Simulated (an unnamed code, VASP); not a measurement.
**ZrNb2N3: VASP beside the unnamed code**

```
Zr Nb N
1.0
     3.38527    0.00000    0.00000
    -1.69263    2.93173    0.00000
     0.00000    0.00000    8.57277
Zr Nb N
1 2 3
Direct
  0.00000 0.00000 0.00000
  0.00000 0.00000 0.33283
  0.00000 0.00000 0.66717
  0.33333 0.66667 0.00000
  0.66667 0.33333 0.00000
  0.00000 0.00000 0.50000
```

Alike in both runs: task relaxation of cell and atoms; functional PBE; k mesh 4 × 4 × 2; occupations gaussian, width 0.15 eV; no spin polarisation.

|  | VASP | unnamed code |
| --- | --- | --- |
| version | VASP 6.6.1 | unnamed code |
| potentials or method | VASP PAW PBE potentials, release 64 (Zr_sv, Nb_sv, N), cutoff 600 eV | scalar-relativistic, plane waves, PAW |
| valence electrons in the cell | 53 | 53 |

|  | VASP | unnamed code | unnamed code less VASP |
| --- | --- | --- | --- |
| gap on the k mesh at the Fermi level, each at its own relaxed structure (eV) | none | none | - |
| relaxed volume (Å³/atom) | 20.93 | 21.78 | +0.851 |
| relaxed cell length with the largest relative difference (Å) | 11.051 | 11.494 | +0.4428 |

A gap of «none» marks a metal or a gap that the smearing closes.

The k mesh is coarse, so the values compare programs but aren't converged. Noted on VASP's run: the volume moved by over 15 %.

Time and hardware:

- unnamed code: 15 s of wall time on 1 thread of an Intel Xeon 6975P-C (Granite Rapids), started by `dft run input.yaml --threads 1 --pin off --max-ram 2560MiB --backend cpu --events-out ev --progress --plain --runs-dir out`.

Each run was timed once on a host shared with other jobs, which can slow it. The unnamed code's time covers its whole relaxation, of 11 steps. The unnamed code was a development build. These times show the scale of the cost.
